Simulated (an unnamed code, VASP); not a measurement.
Two plane-wave programs on LiTaO3

The input POSCAR:

```
LiTaO3
1.0
    2.5699067588      1.4837363590      4.5904275414
   -2.5699067588      1.4837363590      4.5904275414
    0.0000000000     -2.9674727180      4.5904275414
Li Ta O
2 2 6
Direct
    0.2790702231      0.2790702231      0.2790702231
    0.7790702231      0.7790702231      0.7790702231
   -0.0040694144     -0.0040694144     -0.0040694144
    0.4959305856      0.4959305856      0.4959305856
    0.1138342405      0.3612944308      0.7216855200
    0.7216855200      0.1138342405      0.3612944308
    0.3612944308      0.7216855200      0.1138342405
    0.2216855200      0.8612944308      0.6138342405
    0.8612944308      0.6138342405      0.2216855200
    0.6138342405      0.2216855200      0.8612944308
```

Contents of INCAR.step1:

```
  PREC = Accurate
  ENCUT = 830
  ISMEAR = 0
  SIGMA = 0.02
  LREAL = F
  LASPH = T
  NELM = 120
  NBANDS = 43
  GGA = PE
  ALGO = Normal
  EDIFF = 1E-5
  LWAVE = T
  LCHARG = F
  GGA_COMPAT = F
```

The input INCAR.step2:

```
  PREC = Accurate
  ENCUT = 830
  EDIFF = 1E-6
  ISMEAR = 0
  SIGMA = 0.02
  LREAL = F
  LASPH = T
  NELM = 120
  ALGO = Normal
  ISIF = 2
  LWAVE = F
  LCHARG = F
  METAGGA = R2SCAN
  LMIXTAU = T
  NBANDS = 43
  ISTART = 1
  GGA_COMPAT = F
```

Contents of KPOINTS:

```
regular mesh
0
Gamma
  6 6 6
```

Input for the unnamed code:

```yaml
crystal:
  lattice:
    - [2.5699067588, 1.483736359, 4.5904275414]
    - [-2.5699067588, 1.483736359, 4.5904275414]
    - [0.0, -2.967472718, 4.5904275414]
  atoms:
    - { symbol: Li, position: [0.2790702231, 0.2790702231, 0.2790702231] }
    - { symbol: Li, position: [0.7790702231, 0.7790702231, 0.7790702231] }
    - { symbol: Ta, position: [-0.0040694144, -0.0040694144, -0.0040694144] }
    - { symbol: Ta, position: [0.4959305856, 0.4959305856, 0.4959305856] }
    - { symbol: O, position: [0.1138342405, 0.3612944308, 0.72168552] }
    - { symbol: O, position: [0.72168552, 0.1138342405, 0.3612944308] }
    - { symbol: O, position: [0.3612944308, 0.72168552, 0.1138342405] }
    - { symbol: O, position: [0.22168552, 0.8612944308, 0.6138342405] }
    - { symbol: O, position: [0.8612944308, 0.6138342405, 0.22168552] }
    - { symbol: O, position: [0.6138342405, 0.22168552, 0.8612944308] }
basis:
  ecutwfc: 500
kpoints:
  mp_grid: { grid: [6, 6, 6] }
  band_path:
    path:
      - [0.0, 0.0, 0.0]
      - [-0.5, -0.5, -0.5]
      - [-0.5, -0.2363158368, -0.7636841632]
      - [-0.2363158368, 0.2363158368, -0.5]
      - [0.0, 0.0, -0.5]
      - [0.0, 0.3681579184, -0.3681579184]
      - [-0.3681579184, 0.0, -0.6318420816]
      - [-0.5, 0.0, -0.5]
      - [0.135417, 0.166667, 0.177083]
    npoints: 1
hamiltonian:
  xc: r2scan
scf:
  occupations: { method: gaussian, width: 0.02 }
  n_extra_bands: 8
output:
  forces: true
  stress: true
  eigenvalues: true
```

Alike in both runs: task single point; functional r2SCAN; k mesh 6 × 6 × 6; occupations gaussian, width 0.02 eV; no spin polarisation.

```csv
,VASP,unnamed code
version,VASP 6.6.1,unnamed code
potentials or method,"VASP PAW PBE potentials, release 64 (Li_sv, Ta_pv, O)","scalar-relativistic, plane waves, PAW"
plane-wave cutoff (eV),830,500
valence electrons in the cell,64,68
```

The unnamed code gave:

* gap on the k mesh at the Fermi level (eV): 4.31
* least direct gap on the mesh (eV): 4.33
* pressure (GPa): 0.4
* traceless stress, the component that is largest in VASP (GPa): 0.21
* rms of the force components (eV/Å): 0.035

Which values does VASP return?

gap on the k mesh at the Fermi level (eV): 4.29; least direct gap on the mesh (eV): 4.31; pressure (GPa): 1.5; traceless stress, the component that is largest in VASP (GPa): 0.14; rms of the force components (eV/Å): 0.047.

VASP's potentials were made for PBE, not for r2SCAN. Atom by atom the forces differ by 0.050 eV/Å (rms over components). VASP's potentials hold 64 valence electrons a cell and the unnamed code's 68, so a difference there can come from the potentials and not from the codes.

Neither program's run includes spin-orbit coupling.

Run times:

- unnamed code: 43 s of wall time on 2 threads of an Intel Xeon at 2.5 GHz (Skylake/Cascade Lake), started by `dft run input.yaml --threads 2 --pin off --max-ram 5120MiB --backend cpu --events-out ev --progress --plain --runs-dir out`.

Each time is that of a single run on a shared host, so it is rough. A time includes anything else that the run computed. The unnamed code was a development build.
